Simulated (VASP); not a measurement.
# Ba2Hf2O (P-3m1) in VASP: notebook

The runs below take Ba2Hf2O through single point, relaxation of cell and atoms, with PBE.

Everything below comes from runs of VASP 6.6.1. Logs are shortened: lines on timing, memory, paths and dates and some standing lists are left out, and cuts for length are marked.

## 1. The cell of the first run

The structure is trigonal, space group P-3m1 (No. 164). Conventional cell: a = 3.528 Å, b = 3.528 Å, c = 12.467 Å, α = 90.00°, β = 90.00°, γ = 120.00°. Within 4.6 Å of Ba (site symmetry 3m) lie 7 Ba at 3.53 to 3.94 Å and 3 Hf at 3.75 Å and 1 O at 4.26 Å. Hf (site symmetry 3m) has 3 O at 2.32 Å and 3 Hf at 3.02 Å within 3.1 Å. Within 3.1 Å of O (site symmetry -3m) lie 6 Hf at 2.32 Å.

The cell was generated, and may not be a known phase.

## 2. Single point, PBE

INCAR reads:

```
SYSTEM = Ba2Hf2O
PREC     = Accurate       ! precision mode
ENCUT    = 520            ! plane-wave cutoff, eV
EDIFF    = 1E-6           ! SCF threshold, eV
ISMEAR   = 0              ! smearing method
SIGMA    = 0.1            ! smearing width, eV
LREAL    = .FALSE.        ! projectors in reciprocal space
LASPH    = .TRUE.         ! aspherical terms in the spheres
NELM     = 80             ! most SCF steps
ALGO     = Normal         ! electronic algorithm
ISIF     = 2              ! what is computed and relaxed
LWAVE    = .FALSE.        ! write WAVECAR
LCHARG   = .FALSE.        ! write CHGCAR
GGA      = PE             ! functional
NBANDS   = 31             ! bands
```

KPOINTS reads:

```
regular mesh
0
G
  12 12 4
  0 0 0
```

POSCAR reads:

```
Ba2Hf2O
1.0
    3.5284587018      0.0000000000      0.0000000000
   -1.7642293509      3.0557348719      0.0000000000
    0.0000000000      0.0000000000     12.4670496855
Ba Hf O
2 2 1
Direct
    0.0000000000      0.0000000000      0.1580590097
    0.0000000000      0.0000000000      0.8419409903
    0.3333333333      0.6666666667      0.5895639630
    0.6666666667      0.3333333333      0.4104360370
    0.0000000000      0.0000000000      0.5000000000
```

Potentials or basis: VASP PAW PBE potentials, release 64 (Ba_sv, Hf_pv, O).

Command:

```console
cat potpaw_PBE.64/Ba_sv/POTCAR potpaw_PBE.64/Hf_pv/POTCAR potpaw_PBE.64/O/POTCAR > POTCAR
mpirun -np 1 vasp_std > vasp.out
```

OUTCAR:

```text
SYSTEM = Ba2Hf2O
   PREC = Accurate
   ENCUT = 520
   EDIFF = 1E-6
   ISMEAR = 0
   LREAL = .FALSE.
   LASPH = .TRUE.
   NELM = 80
   ISIF = 2
   GGA = PE

 ion  position               nearest neighbor table
   1  0.000  0.000  0.158-   4 3.75   4 3.75   4 3.75   2 3.94
   2  0.000  0.000  0.842-   3 3.75   3 3.75   3 3.75   1 3.94
   3  0.333  0.667  0.590-   5 2.32   5 2.32   5 2.32   4 3.02   4 3.02   4 3.02   2 3.75   2 3.75
                             2 3.75
   4  0.667  0.333  0.410-   5 2.32   5 2.32   5 2.32   3 3.02   3 3.02   3 3.02   1 3.75   1 3.75
                             1 3.75
   5  0.000  0.000  0.500-   3 2.32   4 2.32   3 2.32   4 2.32   4 2.32   3 2.32

  LATTYP: Found a hexagonal cell.
 ALAT       =     3.5284587018
 C/A-ratio  =     3.5332848530

  Lattice vectors:

 A1 = (   3.5284587018,   0.0000000000,   0.0000000000)
 A2 = (  -1.7642293509,   3.0557348719,   0.0000000000)
 A3 = (   0.0000000000,   0.0000000000,  12.4670496855)

Analysis of symmetry for initial positions (statically):
=====================================================================
 Subroutine PRICEL returns:
 Original cell was already a primitive cell.

 Routine SETGRP: Setting up the symmetry group for a
 hexagonal supercell.

 Subroutine GETGRP returns: Found 12 space group operations
 (whereof 12 operations were pure point group operations)
 out of a pool of 24 trial point group operations.

The static configuration has the point symmetry D_3d.

Analysis of symmetry for dynamics (positions and initial velocities):
=====================================================================
 Subroutine PRICEL returns:
 Original cell was already a primitive cell.

 Routine SETGRP: Setting up the symmetry group for a
 hexagonal supercell.

 Subroutine GETGRP returns: Found 12 space group operations
 (whereof 12 operations were pure point group operations)
 out of a pool of 24 trial point group operations.

The dynamic configuration has the point symmetry D_3d.

 Subroutine INISYM returns: Found 12 space group operations
 (whereof 12 operations are pure point group operations),
 and found     1 'primitive' translations

----------------------------------------------------------------------------------------

                                     Primitive cell

  volume of cell :     134.4202

  direct lattice vectors                    reciprocal lattice vectors
     3.528458702  0.000000000  0.000000000     0.283409864  0.163626761  0.000000000
    -1.764229351  3.055734872  0.000000000     0.000000000  0.327253522  0.000000000
     0.000000000  0.000000000 12.467049685     0.000000000  0.000000000  0.080211439

  length of vectors
     3.528458702  3.528458702 12.467049685     0.327253522  0.327253522  0.080211439

  position of ions in fractional coordinates (direct lattice)
     0.000000000  0.000000000  0.158059010
     0.000000000  0.000000000  0.841940990
     0.333333333  0.666666667  0.589563963
     0.666666667  0.333333333  0.410436037
     0.000000000  0.000000000  0.500000000

  ion indices of the primitive-cell ions
   primitive index   ion index
                 1           1
                 2           2
                 3           3
                 4           4
                 5           5

----------------------------------------------------------------------------------------

 KPOINTS: regular mesh

Automatic generation of k-mesh.
 Grid dimensions read from file:
 generate k-points for:   12   12    4

 Generating k-lattice:

  Cartesian coordinates                     Fractional coordinates (reciprocal lattice)
     0.023617489  0.013635563  0.000000000     0.083333333 -0.000000000  0.000000000
     0.000000000  0.027271127  0.000000000     0.000000000  0.083333333  0.000000000
     0.000000000  0.000000000  0.020052860     0.000000000  0.000000000  0.250000000

  Length of vectors
     0.027271127  0.027271127  0.020052860

  Shift w.r.t. Gamma in fractional coordinates (k-lattice)
     0.000000000  0.000000000  0.000000000

 Subroutine IBZKPT returns following result:
 ===========================================

 Found     69 irreducible k-points:

 Following reciprocal coordinates:
            Coordinates               Weight
  0.000000  0.000000  0.000000      1.000000
  0.083333  0.000000  0.000000      6.000000
  0.166667  0.000000  0.000000      6.000000
  0.250000  0.000000  0.000000      6.000000
  0.333333  0.000000  0.000000      6.000000
  0.416667  0.000000  0.000000      6.000000
[... 16 lines left out ...]
  0.166667  0.000000  0.250000      6.000000
  0.000000  0.166667  0.250000      6.000000
 [... further k-points ...]
   k-points           NKPTS =     69   k-points in BZ     NKDIM =     69   number of bands    NBANDS=     31
   number of dos      NEDOS =    301   number of ions     NIONS =      5
   total plane-waves  NPLWV =  75264
   dimension x,y,z NGX =    28 NGY =   28 NGZ =   96
   dimension x,y,z NGXF=    56 NGYF=   56 NGZF=  192
   ions per type =               2   2   1
   NGX,Y,Z   is equivalent  to a cutoff of  13.19, 13.19, 12.80 a.u.
   NGXF,Y,Z  is equivalent  to a cutoff of  26.38, 26.38, 25.60 a.u.
 SYSTEM =  Ba2Hf2O
   PREC   = accura    normal or accurate (medium, high low for compatibility)
   ISTART =      0    job   : 0-new  1-cont  2-samecut
   ICHARG =      2    charge: 1-file 2-atom 10-const
   ISPIN  =      1    spin polarized calculation?
   LNONCOLLINEAR =      F non collinear calculations
   LSORBIT =      F    spin-orbit coupling
   LASPH  =      T    aspherical Exc in radial PAW
   ENCUT  =  520.0 eV  38.22 Ry    6.18 a.u.   6.56  6.56 23.18*2*pi/ulx,y,z
   NELM   =     80;   NELMIN=  2; NELMDL= -5     # of ELM steps
   EDIFF  = 0.1E-05   stopping-criterion for ELM
   LREAL  =      F    real-space projection
   EDIFFG = 0.1E-04   stopping-criterion for IOM
   NSW    =      0    number of steps for IOM
   IBRION =     -1    ionic relax: 0-MD 1-quasi-New 2-CG
   NFREE  =      0    steps in history (QN), initial steepest desc. (CG)
   ISIF   =      2    stress and relaxation
   ISYM   =      2    0-nonsym 1-usesym 2-fastsym
   POTIM  = 0.5000    time-step for ionic-motion
   TEBEG  =    0.0;   TEEND  =   0.0 temperature during run
   PSTRESS=    0.0 pullay stress
   NELECT =      46.0000    total number of electrons
   NUPDOWN=      -1.0000    fix difference up-down
   EMIN   =  10.00;   EMAX   =-10.00  energy-range for DOS
   EFERMI =   0.00;   METHOD = LEGACY
   ISMEAR =     0;   SIGMA  =   0.10  broadening in eV -4-tet -1-fermi 0-gaus
   EFERMI_NEDOS =   21; number of points for ismear=-14 and -15
   IALGO  =     38    algorithm
   IMIX   =      4    mixing-type and parameters
     AMIX     =   0.40;   BMIX     =  1.00
     AMIX_MAG =   1.60;   BMIX_MAG =  1.00
  volume/ion in A,a.u.               =      26.88       181.42
  Fermi-wavevector in a.u.,A,eV,Ry     =   1.145089  2.163905 17.840357  1.311229
  Thomas-Fermi vector in A             =   2.281779
   LORBIT       =      0    0 simple, 1 ext, 2 COOP (PROOUT), +10 PAW based schemes
   GGA     = PE    functional components
   LHFCALC =     F    Hartree Fock is set to
   AEXX    =    0.0000 exact exchange contribution
   IVDW    =     0    specifies the selected vdW correction
   LEPSILON=     F    determine dielectric tensor
   LRPA    =     F    only Hartree local field effects (RPA)
 non-spin polarized calculation
 Gauss-broadening in eV      SIGMA  =   0.10
  energy-cutoff  :      520.00
  volume of cell :      134.42
 maximum number of plane-waves:      3682
 NGX is ok and might be reduce to    28

 number of electron      46.0000006 magnetization

 Free energy of the ion-electron system (eV)
  ---------------------------------------------------
  ext. energy  EPLUGINS =         0.00000000
  ---------------------------------------------------
  free energy    TOTEN  =       -30.92622926 eV

  energy without entropy =      -30.88806907  energy(sigma->0) =      -30.90714916

 E-fermi :   4.1611     XC(G=0):  -9.8453

 val. band max:        4.1607969848   @ k =   0.3333   0.3333   0.0000
 cond. band min:       4.1638697754   @ k =   0.0833   0.0833   0.0000
 fundamental gap:      0.0030727906
 Fermi energy:         4.1611389736

 k-point     1 :       0.0000    0.0000    0.0000
  band No.  band energies     occupation
      1     -27.6716      2.00000
      2     -27.3137      2.00000
      3     -27.3137      2.00000
      4     -27.1837      2.00000
      5     -27.1837      2.00000
      6     -27.1075      2.00000
[... 23 lines left out ...]
     30       6.5704      0.00000
     31       6.7595      0.00000

 k-point     2 :       0.0833    0.0000    0.0000
  band No.  band energies     occupation
      1     -27.6690      2.00000
      2     -27.3391      2.00000
      3     -27.3221      2.00000
      4     -27.1935      2.00000
      5     -27.1827      2.00000
      6     -27.1034      2.00000
[... 23 lines left out ...]
     30       6.2713      0.00000
     31       6.5043      0.00000

 k-point     3 :       0.1667    0.0000    0.0000
  band No.  band energies     occupation
      1     -27.6640      2.00000
      2     -27.4025      2.00000
      3     -27.3436      2.00000
      4     -27.2171      2.00000
      5     -27.1815      2.00000
      6     -27.0991      2.00000
[... 23 lines left out ...]
     30       6.3066      0.00000
     31       6.3551      0.00000

 k-point     4 :       0.2500    0.0000    0.0000
  band No.  band energies     occupation
      1     -27.6640      2.00000
      2     -27.4803      2.00000
      3     -27.3707      2.00000
      4     -27.2385      2.00000
      5     -27.1820      2.00000
      6     -27.1040      2.00000
[... 635 lines left out ...]
     30       6.2837      0.00000
     31       6.4040      0.00000

 k-point    23 :       0.1667    0.0000    0.2500
  band No.  band energies     occupation
      1     -27.6640      2.00000
      2     -27.4025      2.00000
      3     -27.3436      2.00000
      4     -27.2171      2.00000
      5     -27.1815      2.00000
      6     -27.0990      2.00000
[... 23 lines left out ...]
     30       6.3541      0.00000
     31       6.3568      0.00000

 k-point    24 :       0.0000    0.1667    0.2500
  band No.  band energies     occupation
      1     -27.6640      2.00000
      2     -27.4025      2.00000
      3     -27.3436      2.00000
      4     -27.2171      2.00000
      5     -27.1815      2.00000
      6     -27.0990      2.00000
[... 23 lines left out ...]
     30       6.3006      0.00000
     31       6.3596      0.00000

 [... further k-points ...]

------------------------ aborting loop because EDIFF is reached ----------------------------------------

  FORCE on cell =-STRESS in cart. coord.  units (eV):
  Direction    XX          YY          ZZ          XY          YZ          ZX
  --------------------------------------------------------------------------------------
  -------------------------------------------------------------------------------------
  Total       -0.0151756     -0.0151756     -0.1072528      0.0000000      0.0000000      0.0000000
  in kB       -0.1808803     -0.1808803     -1.2783649      0.0000000      0.0000000      0.0000000
  external PRESSURE =      -0.5467085 kB  Pullay stress =       0.0000000 kB

 VOLUME and BASIS-vectors are now :
 -----------------------------------------------------------------------------
  energy-cutoff  :      520.00
  volume of cell :      134.42
      direct lattice vectors                 reciprocal lattice vectors
     3.528458702  0.000000000  0.000000000     0.283409864  0.163626761  0.000000000
    -1.764229351  3.055734872  0.000000000     0.000000000  0.327253522  0.000000000
     0.000000000  0.000000000 12.467049685     0.000000000  0.000000000  0.080211439

 POSITION                                       TOTAL-FORCE (eV/Angst)
 -----------------------------------------------------------------------------------
      0.00000      0.00000      1.97053        -0.000000     -0.000000     -0.002315
      0.00000      0.00000     10.49652        -0.000000      0.000000      0.002315
     -0.00000      2.03716      7.35012         0.000000     -0.000000     -0.186724
      1.76423      1.01858      5.11693         0.000000      0.000000      0.186724
      0.00000      0.00000      6.23352        -0.000000      0.000000      0.000000
 -----------------------------------------------------------------------------------
    total drift:                               -0.000000      0.000000     -0.000000

  FREE ENERGIE OF THE ION-ELECTRON SYSTEM (eV)
  ---------------------------------------------------
  free  energy   TOTEN  =       -30.9262292627 eV

  energy  without entropy=      -30.8880690658  energy(sigma->0) =      -30.90714916
```

Run time: 7.5 min. Hardware: 1 thread of Intel Xeon 6975P-C (Granite Rapids), shared host; peak memory 0.45 GiB.

What came out:

| Item | Value |
| --- | --- |
| Free energy | -30.9262 eV |
| Pressure | -0.1 GPa |
| Largest force | 0.187 eV/Å |
| Band gap on the k mesh | zero (bands 23 and 24 overlap by 0.29 eV) |

Forces on the atoms (eV/Å):
```
Ba   0.000  0.000 -0.002
Ba   0.000  0.000  0.002
Hf   0.000  0.000 -0.187
Hf   0.000  0.000  0.187
O    0.000  0.000  0.000
```

Caveat: spin-orbit coupling is left out, which moves the levels of the heavy elements.

## 3. Relaxation of cell and atoms, PBE

This run uses another cell than the first one, of 26.68 Å³/atom.

INCAR reads:

```
SYSTEM = Ba2Hf2O
  PREC = Accurate
  ENCUT = 600
  EDIFF = 1E-6
  ISMEAR = 0
  SIGMA = 0.1
  LREAL = .False.
  LASPH = .True.
  NELM = 60
  ALGO = Normal
  ISIF = 3
  LWAVE = .False.
  LCHARG = .False.
  GGA = PE
  IBRION = 2
  NSW = 100
  EDIFFG = -0.01
```

KPOINTS reads:

```
Automatic mesh
0
Gamma
  12 12 4
  0 0 0
```

POSCAR reads:

```
Ba2Hf2O
1.0
    3.5158439839      0.0000000000      0.0000000000
   -1.7579219919      3.0448102058      0.0000000000
    0.0000000000      0.0000000000     12.4600306712
Ba Hf O
2 2 1
Direct
    0.0000000000      0.0000000000      0.1581573660
    0.0000000000      0.0000000000      0.8418426340
    0.3333333333      0.6666666667      0.5905915673
    0.6666666667      0.3333333333      0.4094084327
    0.0000000000      0.0000000000      0.5000000000
```

Potentials or basis: VASP PAW PBE potentials, release 64 (Ba_sv, Hf_pv, O).

Command:

```console
cat potpaw_PBE.64/Ba_sv/POTCAR potpaw_PBE.64/Hf_pv/POTCAR potpaw_PBE.64/O/POTCAR > POTCAR
mpirun -np 1 vasp_std > vasp.out
```

Wall time 43 min (1 thread of Intel Xeon 6975P-C (Granite Rapids), shared host); peak memory 0.5 GiB.

Results (log left out):

| Item | Value |
| --- | --- |
| Free energy | -30.9328 eV |
| Relaxed volume | 27.11 Å³/atom |
| Relaxed cell | a = 3.539 Å, b = 3.539 Å, c = 12.496 Å, α = 90.00°, β = 90.00°, γ = 120.00° |
| Space group after relaxing (to 0.1 Å) | P-3m1 (No. 164) |
| Energy gained by relaxing | 2.1 meV/atom |
| Ionic steps | 12 |
| Pressure after relaxing | 0.0 GPa |
| Band gap on the k mesh | zero (bands 23 and 24 overlap by 0.30 eV) |

Forces on the atoms (eV/Å):
```
Ba   0.000  0.000 -0.002
Ba   0.000  0.000  0.002
Hf   0.000  0.000 -0.001
Hf   0.000  0.000  0.001
O    0.000  0.000  0.000
```

Step by step:
```csv
step,energy change (eV),largest force (eV/Å),pressure (GPa),volume (Å³)
1,0.0000,0.2518,0.12,133.39
2,-0.0056,0.1516,0.15,133.77
3,-0.0089,0.0268,0.26,134.22
4,-0.0092,0.0352,0.28,134.42
5,-0.0096,0.0408,-0.22,135.81
6,-0.0099,0.0310,-0.01,135.24
7,-0.0099,0.0306,0.00,135.21
8,-0.0100,0.0271,0.00,135.25
9,-0.0103,0.0173,0.00,135.35
10,-0.0105,0.0216,0.00,135.57
11,-0.0105,0.0215,0.08,135.56
12,-0.0105,0.0025,0.03,135.56
```

Final structure:
```
Ba Hf O
1.0
     3.53932    0.00000    0.00000
    -1.76966    3.06514    0.00000
     0.00000    0.00000   12.49612
Ba Hf O
2 2 1
Direct
  0.00000 0.00000 0.15937
  0.00000 0.00000 0.84063
  0.33333 0.66667 0.58760
  0.66667 0.33333 0.41240
  0.00000 0.00000 0.50000
```

Levels at points of the mesh, in eV from the Fermi level:
```
           k point  band 21  band 22  band 23  band 24  band 25  band 26
(0.00, 0.00, 0.00)    -1.54    -0.31    -0.20    -0.20     0.22     0.55
(0.50, 0.00, 0.00)    -1.35    -1.08    -1.02     0.15     0.28     0.38
(0.00, 0.00, 0.50)    -0.86    -0.49    -0.20    -0.20     0.38     0.58
(0.50, 0.00, 0.50)    -1.30    -1.11    -1.02     0.03     0.12     1.30
```

Caveat: spin-orbit coupling is left out, which moves the levels of the heavy elements.
